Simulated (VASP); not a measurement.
# Na2SCl2 in VASP: single point with PBE

Aim: the single point of Na2SCl2 with PBE.

All numbers are computed with VASP 6.6.1; they aren't measurements. Logs are shortened: lines on timing, memory, paths and dates and some standing lists are left out, and cuts for length are marked.

## 1. The cell of the first run

The cell holds a slab with vacuum, 5 atoms: a = 4.027 Å, b = 4.027 Å, c = 19.878 Å, α = 90.00°, β = 90.00°, γ = 90.00°.

## 2. Single point, PBE, collinear spin

Contents of INCAR:

```
SYSTEM = Na2SCl2
ALGO = Normal ; AMIX = 0.1
AMIX_MAG = 0.4 ; BMIX = 1E-4
BMIX_MAG = 1E-4 ; DIPOL = 0.5 0.5 0.315
EDIFF = 1E-6 ; ENCUT = 450
GGA = PE ; GGA_COMPAT = .FALSE.
IDIPOL = 3 ; ISIF = 2
ISMEAR = 0 ; ISPIN = 2
KPAR = 4 ; LASPH = .TRUE.
LCHARG = .FALSE. ; LDIPOL = .TRUE.
LORBIT = 11 ; LREAL = .FALSE.
LWAVE = .FALSE. ; MAGMOM = 0 0 0 0 2
NBANDS = 29 ; NELM = 300
NELMDL = -8 ; PREC = Accurate
SIGMA = 0.05
```

Contents of KPOINTS:

```
k-points
0
G
  7 7 1
  0 0 0
```

Contents of POSCAR:

```
Na2SCl2
1.0
    4.0273798085      0.0000000000      0.0000000000
    0.0000000000      4.0273798085      0.0000000000
    0.0000000000      0.0000000000     19.8776080688
Na Cl S
2 2 1
Direct
    0.5000000000      0.5000000000      0.2012314553
    0.0000000000      0.0000000000      0.3409539738
    0.0000000000      0.0000000000      0.2012314553
    0.5000000000      0.5000000000      0.3459977702
    1.0000000000      1.0000000000      0.4853505530
```

Potentials or basis: VASP PAW PBE potentials, release 64 (Na_pv, Cl, S).

Started as:

```bash
> cat potpaw_PBE.64/Na_pv/POTCAR potpaw_PBE.64/Cl/POTCAR potpaw_PBE.64/S/POTCAR > POTCAR
> mpirun -np 4 vasp_std > vasp.out
```

OUTCAR:

```text
SYSTEM = Na2SCl2
   AMIX = 0.1
   AMIX_MAG = 0.4
   EDIFF = 1E-6
   ENCUT = 450
   GGA = PE
   ISIF = 2
   ISMEAR = 0
   ISPIN = 2
   LASPH = .TRUE.
   LORBIT = 11
   LREAL = .FALSE.
   NELM = 300
   NELMDL = -8
   PREC = Accurate

 ion  position               nearest neighbor table
   1  0.500  0.500  0.201-
   2  0.000  0.000  0.341-
   3  0.000  0.000  0.201-
   4  0.500  0.500  0.346-
   5  0.000  0.000  0.485-

  LATTYP: Found a simple tetragonal cell.
 ALAT       =     4.0273798085
 C/A-ratio  =     4.9356179486

  Lattice vectors:

 A1 = (   4.0273798085,   0.0000000000,   0.0000000000)
 A2 = (   0.0000000000,   4.0273798085,   0.0000000000)
 A3 = (   0.0000000000,   0.0000000000,  19.8776080688)

Analysis of symmetry for initial positions (statically):
=====================================================================
 Subroutine PRICEL returns:
 Original cell was already a primitive cell.

 Routine SETGRP: Setting up the symmetry group for a
 simple tetragonal supercell.

 Subroutine GETGRP returns: Found  8 space group operations
 (whereof  8 operations were pure point group operations)
 out of a pool of 16 trial point group operations.

The static configuration has the point symmetry C_4v.

Analysis of symmetry for dynamics (positions and initial velocities):
=====================================================================
 Subroutine PRICEL returns:
 Original cell was already a primitive cell.

 Routine SETGRP: Setting up the symmetry group for a
 simple tetragonal supercell.

 Subroutine GETGRP returns: Found  8 space group operations
 (whereof  8 operations were pure point group operations)
 out of a pool of 16 trial point group operations.

The dynamic configuration has the point symmetry C_4v.

Analysis of structural, dynamic, and magnetic symmetry:
=====================================================================
 Subroutine PRICEL returns:
 Original cell was already a primitive cell.

 Routine SETGRP: Setting up the symmetry group for a
 simple tetragonal supercell.

 Subroutine GETGRP returns: Found  8 space group operations
 (whereof  8 operations were pure point group operations)
 out of a pool of 16 trial point group operations.

The overall configuration has the point symmetry C_4v.

 Subroutine INISYM returns: Found  8 space group operations
 (whereof  8 operations are pure point group operations),
 and found     1 'primitive' translations

----------------------------------------------------------------------------------------

                                     Primitive cell

  volume of cell :     322.4106

  direct lattice vectors                    reciprocal lattice vectors
     4.027379809  0.000000000  0.000000000     0.248300396  0.000000000  0.000000000
     0.000000000  4.027379809  0.000000000     0.000000000  0.248300396  0.000000000
     0.000000000  0.000000000 19.877608069     0.000000000  0.000000000  0.050307864

  length of vectors
     4.027379809  4.027379809 19.877608069     0.248300396  0.248300396  0.050307864

  position of ions in fractional coordinates (direct lattice)
     0.500000000  0.500000000  0.201231455
     0.000000000  0.000000000  0.340953974
     0.000000000  0.000000000  0.201231455
     0.500000000  0.500000000  0.345997770
     0.000000000  0.000000000  0.485350553

  ion indices of the primitive-cell ions
   primitive index   ion index
                 1           1
                 2           2
                 3           3
                 4           4
                 5           5

----------------------------------------------------------------------------------------

 KPOINTS: k-points

Automatic generation of k-mesh.
 Grid dimensions read from file:
 generate k-points for:    7    7    1

 Generating k-lattice:

  Cartesian coordinates                     Fractional coordinates (reciprocal lattice)
     0.035471485  0.000000000  0.000000000     0.142857143  0.000000000  0.000000000
     0.000000000  0.035471485  0.000000000     0.000000000  0.142857143  0.000000000
     0.000000000  0.000000000  0.050307864     0.000000000  0.000000000  1.000000000

  Length of vectors
     0.035471485  0.035471485  0.050307864

  Shift w.r.t. Gamma in fractional coordinates (k-lattice)
     0.000000000  0.000000000  0.000000000

 Subroutine IBZKPT returns following result:
 ===========================================

 Found     10 irreducible k-points:

 Following reciprocal coordinates:
            Coordinates               Weight
  0.000000  0.000000  0.000000      1.000000
  0.142857  0.000000  0.000000      4.000000
  0.285714  0.000000  0.000000      4.000000
  0.428571  0.000000  0.000000      4.000000
  0.142857  0.142857  0.000000      4.000000
  0.285714  0.142857  0.000000      8.000000
  0.428571  0.142857  0.000000      8.000000
  0.285714  0.285714  0.000000      4.000000
  0.428571  0.285714  0.000000      8.000000
  0.428571  0.428571  0.000000      4.000000
   k-points           NKPTS =     10   k-points in BZ     NKDIM =     10   number of bands    NBANDS=     29
   number of dos      NEDOS =    301   number of ions     NIONS =      5
   total plane-waves  NPLWV = 109760
   dimension x,y,z NGX =    28 NGY =   28 NGZ =  140
   dimension x,y,z NGXF=    56 NGYF=   56 NGZF=  280
   ions per type =               2   2   1
   NGX,Y,Z   is equivalent  to a cutoff of  11.56, 11.56, 11.71 a.u.
   NGXF,Y,Z  is equivalent  to a cutoff of  23.12, 23.12, 23.42 a.u.
 SYSTEM =  Na2SCl2
   PREC   = accura    normal or accurate (medium, high low for compatibility)
   ISTART =      0    job   : 0-new  1-cont  2-samecut
   ICHARG =      2    charge: 1-file 2-atom 10-const
   ISPIN  =      2    spin polarized calculation?
   LNONCOLLINEAR =      F non collinear calculations
   LSORBIT =      F    spin-orbit coupling
   LASPH  =      T    aspherical Exc in radial PAW
   ENCUT  =  450.0 eV  33.07 Ry    5.75 a.u.   6.97  6.97 34.38*2*pi/ulx,y,z
   NELM   =    300;   NELMIN=  2; NELMDL= -8     # of ELM steps
   EDIFF  = 0.1E-05   stopping-criterion for ELM
   LREAL  =      F    real-space projection
[... 7 lines left out ...]
   TEBEG  =    0.0;   TEEND  =   0.0 temperature during run
   PSTRESS=    0.0 pullay stress
   NELECT =      34.0000    total number of electrons
   NUPDOWN=      -1.0000    fix difference up-down
   EMIN   =  10.00;   EMAX   =-10.00  energy-range for DOS
   EFERMI =   0.00;   METHOD = LEGACY
   ISMEAR =     0;   SIGMA  =   0.05  broadening in eV -4-tet -1-fermi 0-gaus
   EFERMI_NEDOS =   21; number of points for ismear=-14 and -15
   IALGO  =     38    algorithm
   IMIX   =      4    mixing-type and parameters
     AMIX     =   0.10;   BMIX     =  0.00
     AMIX_MAG =   0.40;   BMIX_MAG =  0.00
  volume/ion in A,a.u.               =      64.48       435.15
  Fermi-wavevector in a.u.,A,eV,Ry     =   0.773448  1.461606  8.139311  0.598222
  Thomas-Fermi vector in A             =   1.875295
   LORBIT       =     11    0 simple, 1 ext, 2 COOP (PROOUT), +10 PAW based schemes
   GGA     = PE    functional components
   LHFCALC =     F    Hartree Fock is set to
   AEXX    =    0.0000 exact exchange contribution
   IVDW    =     0    specifies the selected vdW correction
   LEPSILON=     F    determine dielectric tensor
   LRPA    =     F    only Hartree local field effects (RPA)
 spin polarized calculation
 Gauss-broadening in eV      SIGMA  =   0.05
  energy-cutoff  :      450.00
  volume of cell :      322.41
 maximum number of plane-waves:      7024
 NGX is ok and might be reduce to    28

 dipolmoment           0.000000      0.000000     -0.030458 electrons x Angstroem

 number of electron      33.9999956 magnetization       2.0000000

 dipolmoment           0.000000      0.000000      0.094625 electrons x Angstroem

 Free energy of the ion-electron system (eV)
  ---------------------------------------------------
  ext. energy  EPLUGINS =         0.00000000
  ---------------------------------------------------
  free energy    TOTEN  =       -14.48348391 eV

  energy without entropy =      -14.47610593  energy(sigma->0) =      -14.47979492

 E-fermi :  -3.6046     XC(G=0):  -3.6847

 val. band max:       -3.6242947368   @ k =   0.2857   0.1429   0.0000
 cond. band min:      -3.6014594483   @ k =   0.2857   0.2857   0.0000
 fundamental gap:      0.0228352885
 Fermi energy:        -3.6045993077

 spin component 1

 k-point     1 :       0.0000    0.0000    0.0000
  band No.  band energies     occupation
      1     -25.8298      1.00000
      2     -25.7879      1.00000
      3     -25.7879      1.00000
      4     -25.3309      1.00000
      5     -25.2965      1.00000
      6     -25.2965      1.00000
[... 21 lines left out ...]
     28       5.8750      0.00000
     29       6.0445      0.00000

 k-point     2 :       0.1429    0.0000    0.0000
  band No.  band energies     occupation
      1     -25.8297      1.00000
      2     -25.7905      1.00000
      3     -25.7876      1.00000
      4     -25.3307      1.00000
      5     -25.2991      1.00000
      6     -25.2962      1.00000
[... 21 lines left out ...]
     28       5.7456      0.00000
     29       6.0783      0.00000

 k-point     3 :       0.2857    0.0000    0.0000
  band No.  band energies     occupation
      1     -25.8293      1.00000
      2     -25.7961      1.00000
      3     -25.7870      1.00000
      4     -25.3302      1.00000
      5     -25.3048      1.00000
      6     -25.2955      1.00000
[... 189 lines left out ...]
      4     -25.3295      1.00000
      5     -25.3066      1.00000
      6     -25.3014      1.00000
[... 21 lines left out ...]
     28       5.5330      0.00000
     29       5.7881      0.00000

 k-point    10 :       0.4286    0.4286    0.0000
  band No.  band energies     occupation
      1     -25.8283      1.00000
      2     -25.7964      1.00000
      3     -25.7961      1.00000
      4     -25.3292      1.00000
      5     -25.3051      1.00000
      6     -25.3048      1.00000
[... 21 lines left out ...]
     28       5.6948      0.00000
     29       5.9928      0.00000
 Fermi energy:        -3.6045993077

 spin component 2

 k-point     1 :       0.0000    0.0000    0.0000
  band No.  band energies     occupation
      1     -25.8294      1.00000
      2     -25.7879      1.00000
      3     -25.7879      1.00000
      4     -25.3262      1.00000
      5     -25.2961      1.00000
      6     -25.2961      1.00000
[... 21 lines left out ...]
     28       6.0212      0.00000
     29       6.6145      0.00000

 k-point     2 :       0.1429    0.0000    0.0000
  band No.  band energies     occupation
      1     -25.8292      1.00000
      2     -25.7904      1.00000
      3     -25.7876      1.00000
      4     -25.3260      1.00000
      5     -25.2986      1.00000
      6     -25.2958      1.00000
[... 21 lines left out ...]
     28       5.9450      0.00000
     29       6.4380      0.00000

 k-point     3 :       0.2857    0.0000    0.0000
  band No.  band energies     occupation
      1     -25.8288      1.00000
      2     -25.7961      1.00000
      3     -25.7869      1.00000
      4     -25.3256      1.00000
      5     -25.3044      1.00000
      6     -25.2951      1.00000
[... 190 lines left out ...]
      5     -25.3062      1.00000
      6     -25.3010      1.00000
[... 21 lines left out ...]
     28       5.6913      0.00000
     29       5.9851      0.00000

 k-point    10 :       0.4286    0.4286    0.0000
  band No.  band energies     occupation
      1     -25.8278      1.00000
      2     -25.7964      1.00000
      3     -25.7960      1.00000
      4     -25.3245      1.00000
      5     -25.3047      1.00000
      6     -25.3044      1.00000
[... 21 lines left out ...]
     28       5.9196      0.00000
     29       6.0446      0.00000

------------------------ aborting loop because EDIFF is reached ----------------------------------------

 vacuum level on the upper side and lower side of the slab       (xc-potential included)         0.458        -0.555

  FORCE on cell =-STRESS in cart. coord.  units (eV):
  Direction    XX          YY          ZZ          XY          YZ          ZX
  --------------------------------------------------------------------------------------
  -------------------------------------------------------------------------------------
  Total       -1.5404618     -1.5404618      0.4084300      0.0000000      0.0000000      0.0000000
  in kB       -7.6551237     -7.6551237      2.0296395      0.0000000      0.0000000      0.0000000
  external PRESSURE =      -4.4268693 kB  Pullay stress =       0.0000000 kB

 VOLUME and BASIS-vectors are now :
 -----------------------------------------------------------------------------
  energy-cutoff  :      450.00
  volume of cell :      322.41
      direct lattice vectors                 reciprocal lattice vectors
     4.027379809  0.000000000  0.000000000     0.248300396  0.000000000  0.000000000
     0.000000000  4.027379809  0.000000000     0.000000000  0.248300396  0.000000000
     0.000000000  0.000000000 19.877608069     0.000000000  0.000000000  0.050307864

 POSITION                                       TOTAL-FORCE (eV/Angst)
 -----------------------------------------------------------------------------------
      2.01369      2.01369      4.00000         0.000000     -0.000000      0.218440
      0.00000      0.00000      6.77735        -0.000000      0.000000     -0.100002
      0.00000      0.00000      4.00000         0.000000      0.000000     -0.224172
      2.01369      2.01369      6.87761        -0.000000      0.000000     -0.069401
      0.00000      0.00000      9.64761         0.000000      0.000000      0.175135
 -----------------------------------------------------------------------------------
    total drift:                                0.000000      0.000000      0.000420

  FREE ENERGIE OF THE ION-ELECTRON SYSTEM (eV)
  ---------------------------------------------------
  free  energy   TOTEN  =       -14.4834839143 eV

  energy  without entropy=      -14.4761059317  energy(sigma->0) =      -14.47979492

 vacuum level on the upper side and lower side of the slab         2.760         1.711

 total charge

# of ion       s       p       d       tot
------------------------------------------
    1        0.038   5.972   0.000   6.010
    2        0.043   5.978   0.000   6.021
    3        1.588   3.568   0.000   5.156
    4        1.591   3.548   0.000   5.139
    5        1.400   2.093   0.000   3.493
--------------------------------------------------
tot          4.660  21.159   0.000  25.818

 magnetization (x)

# of ion       s       p       d       tot
------------------------------------------
    1        0.000   0.000   0.000   0.000
    2       -0.000   0.001   0.000   0.001
    3        0.000   0.002   0.000   0.003
    4        0.002   0.060   0.000   0.061
    5        0.028   1.099   0.000   1.127
--------------------------------------------------
tot          0.029   1.163   0.000   1.192
```

It took 68 s on 4 MPI ranks of AMD EPYC 7R13 (Zen 3), shared host; peak memory 0.44 GiB.

What came out:

| Item | Value |
| --- | --- |
| Free energy | -14.4835 eV |
| Largest force | 0.224 eV/Å |
| Band gap on the k mesh | zero (filled and empty bands overlap) |
| Net moment | 2.00 μB per cell |
| Site moments | Na +0.00; Cl +0.00, +0.06; S +1.13 μB |
| Valence electrons inside the program's atomic spheres | Na 6.01, 6.02; Cl 5.16, 5.14; S 3.49 |

Forces on the atoms (eV/Å):
```
Na   0.000  0.000  0.218
Na   0.000  0.000 -0.100
Cl   0.000  0.000 -0.224
Cl   0.000  0.000 -0.069
S    0.000  0.000  0.175
```

The gap in the log of VASP goes by the Fermi energy; the results here count the filled bands.